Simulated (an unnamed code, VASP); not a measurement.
# Two plane-wave programs on Si12BO24

```xyz
37
Lattice="-2.4571 4.2559 5.4058 4.9143 0.0000 5.4058 4.9143 8.5118 0.0000" Properties=species:S:1:pos:R:3 pbc="T T T"
Si    6.7866    8.2212    4.0157
Si    3.8438    2.0799    7.1380
Si    1.4556    2.3850   -0.0105
Si    4.7198    4.1953    3.5854
Si    6.3822    6.2213    7.2446
Si    3.8715    6.4725    0.1003
Si   -0.1611    4.2618    3.6106
Si    1.5660    6.3842    7.0317
Si    4.0364    6.5854    5.3309
Si    2.4841    8.5485    3.5599
Si    3.6865   10.4672    7.3684
Si    1.2462    2.2491    5.6141
O     5.9609    9.4288    4.6669
O     0.0086    4.5270    8.0113
O     0.5184    6.9615    5.8929
O     0.4675    1.9831    1.2235
O     3.7245    3.2338    8.2886
O     0.7238    3.5084    4.7376
O     3.8018    5.3198    4.3275
O     3.0788    9.0055    7.6878
O     2.8607   11.1474    6.1315
O     2.9616    5.8570    1.3063
O     6.4149    7.4088    8.3534
O     3.5387    7.9460    4.6220
O     3.8750    5.4197    9.7271
O     0.8308    4.8853    2.4843
O     5.5456    6.7306    5.9369
O     3.1376    6.4355    6.6575
O     3.7958    2.9865    3.0181
O     5.8184    3.7275    4.6865
O     6.4794    9.6614    9.7032
O     3.3819    9.1727    2.3615
O     2.8450    2.4075    5.8980
O     5.2479   10.3797    6.9291
O     5.9120    6.9924    3.3914
O     8.0631    7.8059    4.9240
B     1.1013    4.5177    7.2777
```

Alike in both runs: functional PBE; k mesh 2 × 2 × 1; occupations gaussian, width 0.05 eV; collinear spin.

The unnamed code relaxed the structure, and its values are those at the end. VASP's run is a single point on that final structure, the one shown.

```csv
,VASP,unnamed code
version,VASP 6.6.1,unnamed code
potentials or method,"VASP PAW PBE potentials, release 64 (Si, O, B)","scalar-relativistic, plane waves, PAW"
plane-wave cutoff (eV),520,420
valence electrons in the cell,195,195
```

VASP gave:

- rms of the force components (eV/Å): 0.019
- net moment per atom (μB): 0.03
- size of the moment on the site where the two differ most (μB): 0.33

Question: What did the unnamed code give for the same quantities?

Answer: rms of the force components (eV/Å): 0.006; net moment per atom (μB): 0.03; size of the moment on the site where the two differ most (μB): 0.12.

Site moments also hang on the region over which each program counts them.

The k mesh is coarse, so the values compare programs but aren't converged.

Cost of the runs:

- unnamed code: 187 s of wall time on 4 threads of an Arm Neoverse V1, started by `dft run input.yaml --threads 4 --pin off --max-ram 10240MiB --backend cpu --events-out ev --progress --plain --runs-dir out`.

Each run was timed once on a host shared with other jobs, which can slow it. The unnamed code's time covers its whole relaxation, of 23 steps. The unnamed code was a development build.
